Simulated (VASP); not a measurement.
# SnGeTe2 (P4/mmm) in VASP: notebook

Runs on SnGeTe2. Level: PBE. Tasks: single point.

All numbers are computed with VASP 6.6.1; they aren't measurements. Logs are shortened: lines on timing, memory, paths and dates and some standing lists are left out, and cuts for length are marked.

## Step 1: The cell of the first run

It takes space group P4/mmm (No. 123, tetragonal). The conventional cell has a = 4.371 Å, b = 4.371 Å, c = 6.189 Å, α = 90.00°, β = 90.00°, γ = 90.00°. Ge (site symmetry 4/mmm) has 6 Te at 3.09 Å within 4.1 Å. Within 4.1 Å of Te (site symmetry 4/mmm) lie 4 Sn at 3.09 Å and 2 Ge at 3.09 Å. Within 4.1 Å of Te (site symmetry 4/mmm) lie 4 Ge at 3.09 Å and 2 Sn at 3.09 Å. Sn (site symmetry 4/mmm) has 6 Te at 3.09 Å within 4.1 Å.

## Step 2: Single point, PBE

Contents of INCAR:

```
PREC = Accurate
ENCUT = 500
EDIFF = 1E-6
ISMEAR = -1
SIGMA = 0.05
LREAL = F
LASPH = T
NELM = 120
ALGO = Normal
ISIF = 2
LWAVE = F
LCHARG = F
GGA = PE
NBANDS = 28
GGA_COMPAT = F
```

Contents of KPOINTS:

```
regular mesh
0
Gamma
  4 4 4
```

Contents of POSCAR:

```
SnGeTe2
1.0
    4.3714398914      0.0000000000      0.0000000000
    0.0000000000      4.3714398914      0.0000000000
    0.0000000000      0.0000000000      6.1887558691
Ge Te Sn
1 2 1
Direct
    0.0000000000      0.0000000000      0.0000000000
    0.0000000000      0.0000000000      0.5000000000
    0.5000000000      0.5000000000      0.0000000000
    0.5000000000      0.5000000000      0.5000000000
```

Potentials or basis: VASP PAW PBE potentials, release 64 (Ge_d, Te, Sn_d).

On the command line:

```
$ cat potpaw_PBE.64/Ge_d/POTCAR potpaw_PBE.64/Te/POTCAR potpaw_PBE.64/Sn_d/POTCAR > POTCAR
$ mpirun -np 1 vasp_std > vasp.out
```

OUTCAR:

```text
PREC = Accurate
   ENCUT = 500
   EDIFF = 1E-6
   ISMEAR = -1
   LREAL = F
   LASPH = T
   NELM = 120
   ISIF = 2
   GGA = PE

 ion  position               nearest neighbor table
   1  0.000  0.000  0.000-   3 3.09   3 3.09   3 3.09   3 3.09   2 3.09   2 3.09
   2  0.000  0.000  0.500-   4 3.09   4 3.09   4 3.09   4 3.09   1 3.09   1 3.09
   3  0.500  0.500  0.000-   1 3.09   1 3.09   1 3.09   1 3.09   4 3.09   4 3.09
   4  0.500  0.500  0.500-   2 3.09   2 3.09   2 3.09   2 3.09   3 3.09   3 3.09

  LATTYP: Found a simple tetragonal cell.
 ALAT       =     4.3714398914
 C/A-ratio  =     1.4157248007

  Lattice vectors:

 A1 = (   4.3714398914,   0.0000000000,   0.0000000000)
 A2 = (   0.0000000000,   4.3714398914,   0.0000000000)
 A3 = (   0.0000000000,   0.0000000000,   6.1887558691)

Analysis of symmetry for initial positions (statically):
=====================================================================
 Subroutine PRICEL returns:
 Original cell was already a primitive cell.

 Routine SETGRP: Setting up the symmetry group for a
 simple tetragonal supercell.

 Subroutine GETGRP returns: Found 16 space group operations
 (whereof 16 operations were pure point group operations)
 out of a pool of 16 trial point group operations.

The static configuration has the point symmetry D_4h.

Analysis of symmetry for dynamics (positions and initial velocities):
=====================================================================
 Subroutine PRICEL returns:
 Original cell was already a primitive cell.

 Routine SETGRP: Setting up the symmetry group for a
 simple tetragonal supercell.

 Subroutine GETGRP returns: Found 16 space group operations
 (whereof 16 operations were pure point group operations)
 out of a pool of 16 trial point group operations.

The dynamic configuration has the point symmetry D_4h.

 Subroutine INISYM returns: Found 16 space group operations
 (whereof 16 operations are pure point group operations),
 and found     1 'primitive' translations

----------------------------------------------------------------------------------------

                                     Primitive cell

  volume of cell :     118.2639

  direct lattice vectors                    reciprocal lattice vectors
     4.371439891  0.000000000  0.000000000     0.228757578  0.000000000  0.000000000
     0.000000000  4.371439891  0.000000000     0.000000000  0.228757578  0.000000000
     0.000000000  0.000000000  6.188755869     0.000000000  0.000000000  0.161583365

[... 79 lines left out ...]
   NELM   =    120;   NELMIN=  2; NELMDL= -5     # of ELM steps
   EDIFF  = 0.1E-05   stopping-criterion for ELM
   LREAL  =      F    real-space projection
   EDIFFG = 0.1E-04   stopping-criterion for IOM
   NSW    =      0    number of steps for IOM
   IBRION =     -1    ionic relax: 0-MD 1-quasi-New 2-CG
   NFREE  =      0    steps in history (QN), initial steepest desc. (CG)
   ISIF   =      2    stress and relaxation
   ISYM   =      2    0-nonsym 1-usesym 2-fastsym
   POTIM  = 0.5000    time-step for ionic-motion
   TEBEG  =    0.0;   TEEND  =   0.0 temperature during run
   PSTRESS=    0.0 pullay stress
   NELECT =      40.0000    total number of electrons
   NUPDOWN=      -1.0000    fix difference up-down
   EMIN   =  10.00;   EMAX   =-10.00  energy-range for DOS
   EFERMI =   0.00;   METHOD = LEGACY
   ISMEAR =    -1;   SIGMA  =   0.05  broadening in eV -4-tet -1-fermi 0-gaus
   EFERMI_NEDOS =   21; number of points for ismear=-14 and -15
   IALGO  =     38    algorithm
   IMIX   =      4    mixing-type and parameters
     AMIX     =   0.40;   BMIX     =  1.00
     AMIX_MAG =   1.60;   BMIX_MAG =  1.00
  volume/ion in A,a.u.               =      29.57       199.52
  Fermi-wavevector in a.u.,A,eV,Ry     =   1.140628  2.155474 17.701619  1.301032
  Thomas-Fermi vector in A             =   2.277330
   LORBIT       =      0    0 simple, 1 ext, 2 COOP (PROOUT), +10 PAW based schemes
   GGA     = PE    functional components
   LHFCALC =     F    Hartree Fock is set to
   AEXX    =    0.0000 exact exchange contribution
   IVDW    =     0    specifies the selected vdW correction
   LEPSILON=     F    determine dielectric tensor
   LRPA    =     F    only Hartree local field effects (RPA)
 non-spin polarized calculation
  energy-cutoff  :      500.00
  volume of cell :      118.26
 maximum number of plane-waves:      3048
 NGX is ok and might be reduce to    32
   NGX = 15   NGY = 15   NGZ = 23

 number of electron      40.0000003 magnetization

 Free energy of the ion-electron system (eV)
  ---------------------------------------------------
  ext. energy  EPLUGINS =         0.00000000
  ---------------------------------------------------
  free energy    TOTEN  =       -15.25990952 eV

  energy without entropy =      -15.25374398  energy(sigma->0) =      -15.25682675

 E-fermi :   6.4552     XC(G=0):  -9.5774

 val. band max:        5.9304781523   @ k =   0.5000   0.5000   0.5000
 cond. band min:       6.4590420193   @ k =   0.5000   0.0000   0.5000
 fundamental gap:      0.5285638669
 Fermi energy:         6.4552213314

 k-point     1 :       0.0000    0.0000    0.0000
  band No.  band energies     occupation
      1     -18.7914      2.00000
      2     -18.7892      2.00000
      3     -18.7874      2.00000
      4     -18.7867      2.00000
      5     -18.7867      2.00000
      6     -15.4361      2.00000
[... 547 lines left out ...]
     27      11.9392      0.00000
     28      11.9392      0.00000

------------------------ aborting loop because EDIFF is reached ----------------------------------------

  FORCE on cell =-STRESS in cart. coord.  units (eV):
  Direction    XX          YY          ZZ          XY          YZ          ZX
  --------------------------------------------------------------------------------------
  -------------------------------------------------------------------------------------
  Total        0.5485042      0.5485042      0.4194861      0.0000000      0.0000000      0.0000000
  in kB        7.4308447      7.4308447      5.6829761      0.0000000      0.0000000      0.0000000
  external PRESSURE =       6.8482219 kB  Pullay stress =       0.0000000 kB

 VOLUME and BASIS-vectors are now :
 -----------------------------------------------------------------------------
  energy-cutoff  :      500.00
  volume of cell :      118.26
      direct lattice vectors                 reciprocal lattice vectors
     4.371439891  0.000000000  0.000000000     0.228757578  0.000000000  0.000000000
     0.000000000  4.371439891  0.000000000     0.000000000  0.228757578  0.000000000
     0.000000000  0.000000000  6.188755869     0.000000000  0.000000000  0.161583365

 POSITION                                       TOTAL-FORCE (eV/Angst)
 -----------------------------------------------------------------------------------
      0.00000      0.00000      0.00000         0.000000      0.000000      0.000000
      0.00000      0.00000      3.09438         0.000000      0.000000      0.000000
      2.18572      2.18572      0.00000         0.000000      0.000000      0.000000
      2.18572      2.18572      3.09438         0.000000      0.000000      0.000000
 -----------------------------------------------------------------------------------
    total drift:                                0.000000      0.000000     -0.000000

  FREE ENERGIE OF THE ION-ELECTRON SYSTEM (eV)
  ---------------------------------------------------
  free  energy   TOTEN  =       -15.2599095249 eV

  energy  without entropy=      -15.2537439759  energy(sigma->0) =      -15.25682675
```

stdout:

```text
POSCAR found type information on POSCAR GeTeSn
 POSCAR found :  3 types and       4 ions
 scaLAPACK will be used
 LDA part: xc-table for (Slater+PW92), standard interpolation
 POSCAR, INCAR and KPOINTS ok, starting setup
 FFT: planning ... GRIDC
 FFT: planning ... GRID_SOFT
 FFT: planning ... GRID
 WAVECAR not read
 entering main loop
```

Run time: 31 s. Hardware: 1 thread of Intel Xeon (Emerald Rapids), shared host; peak memory 0.24 GiB.

What came out:

```
Free energy            : -15.2599 eV
Pressure               : 0.7 GPa
Band gap on the k mesh : 0.05 eV
```

Levels at points of the mesh, in eV from the valence-band top:
```
           k point  band 17  band 18  band 19  band 20  band 21  band 22  band 23  band 24
(0.00, 0.00, 0.00)    -3.72    -2.02    -2.02    -2.01     2.31     3.17     3.19     3.19
(0.50, 0.00, 0.00)    -1.96    -1.80    -1.33    -0.88     0.58     1.07     1.22     1.23
(0.50, 0.50, 0.00)    -3.74    -3.71    -3.71    -3.67     2.32     2.32     4.40     4.78
(0.00, 0.00, 0.50)    -2.89    -2.89    -2.30    -1.93     1.90     2.27     3.06     3.29
(0.50, 0.00, 0.50)    -1.61    -1.55    -0.67     0.00     0.05     0.05     0.29     0.42
(0.50, 0.50, 0.50)    -4.69    -4.69    -1.01    -0.53     0.49     1.05     4.95     4.95
```

Caveat: the smearing spreads over this small gap; spin-orbit coupling is left out, which moves the levels of the heavy elements. A k mesh can miss the band edges.

## Step 3: Single point, PBE

Contents of INCAR:

```
PREC = Accurate
ENCUT = 500
EDIFF = 1E-6
ISMEAR = 1
SIGMA = 0.001
LREAL = False
LASPH = True
NELM = 120
ALGO = Normal
ISIF = 2
LWAVE = False
LCHARG = False
GGA = PE
NBANDS = 28
GGA_COMPAT = False
```

Contents of KPOINTS:

```
Automatic mesh
0
Gamma
  4 4 4
```

POSCAR is that of step 2.

Potentials or basis: VASP PAW PBE potentials, release 64 (Ge_d, Te, Sn_d).

On the command line:

```
$ cat potpaw_PBE.64/Ge_d/POTCAR potpaw_PBE.64/Te/POTCAR potpaw_PBE.64/Sn_d/POTCAR > POTCAR
$ mpirun -np 1 vasp_std > vasp.out
```

Run time: 40 s. Hardware: 1 thread of Intel Xeon 8481C, shared host; peak memory 0.24 GiB.

It converged, with:

| Property | Result |
| --- | --- |
| Free energy | -15.2556 eV |
| Pressure | 0.7 GPa |
| Band gap on the k mesh | 0.04 eV |

Stress tensor (GPa, compression positive):
```
0.61 0.00 0.00
0.00 0.61 0.00
0.00 0.00 0.86
```

Levels at points of the mesh, in eV from the valence-band top:
```tsv
k point	band 16	band 17	band 18	band 19	band 20	band 21	band 22	band 23	band 24	band 25
(0.00, 0.00, 0.00)	-3.72	-3.72	-2.03	-2.03	-2.01	2.31	3.17	3.18	3.18	4.96
(0.50, 0.00, 0.00)	-4.03	-1.96	-1.81	-1.34	-0.88	0.57	1.07	1.22	1.23	4.09
(0.50, 0.50, 0.00)	-5.64	-3.74	-3.72	-3.72	-3.66	2.32	2.32	4.40	4.77	4.77
(0.00, 0.00, 0.50)	-3.10	-2.91	-2.91	-2.30	-1.94	1.89	2.27	3.06	3.27	3.55
(0.50, 0.00, 0.50)	-1.70	-1.61	-1.57	-0.68	0.00	0.04	0.04	0.29	0.41	0.45
(0.50, 0.50, 0.50)	-5.01	-4.71	-4.71	-1.01	-0.54	0.49	1.04	4.94	4.94	4.94
```

Caveat: spin-orbit coupling is left out, which moves the levels of the heavy elements.

The gap in the log of VASP goes by the Fermi energy; the results here count the filled bands.